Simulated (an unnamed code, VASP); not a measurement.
**Two plane-wave programs on WC**

```
CELL_PARAMETERS angstrom
0.00000 2.15551 2.15551
2.15551 0.00000 2.15551
2.15551 2.15551 0.00000
ATOMIC_POSITIONS crystal
W 0.00000 0.00000 0.00000
C 0.50000 0.50000 0.50000
```

Alike in both runs: task single point; functional r2SCAN; k mesh 11 × 11 × 11; occupations fermi-dirac, width 0.1 eV; no spin polarisation.

```csv
,VASP,unnamed code
version,VASP 6.6.1,unnamed code
potentials or method,"VASP PAW PBE potentials, release 64 (W_sv, C_h), cutoff 1430 eV","plane waves, PAW"
valence electrons in the cell,18,18
```

|  | VASP | unnamed code | unnamed code less VASP |
| --- | --- | --- | --- |
| pressure (GPa) | 17.5 | 15.7 | -1.80 |

VASP's potentials were made for PBE, not for r2SCAN. The functional is the same, so the differences come from potentials, cutoffs and numerics.

Spin-orbit coupling is off throughout.

Cost of the runs:

- unnamed code: 2.8 s of wall time on 1 thread of an Arm Neoverse V2.

Each time is that of a single run on a shared host, so it is rough. A time includes anything else that the run computed. The unnamed code was a development build. These times show the scale of the cost.
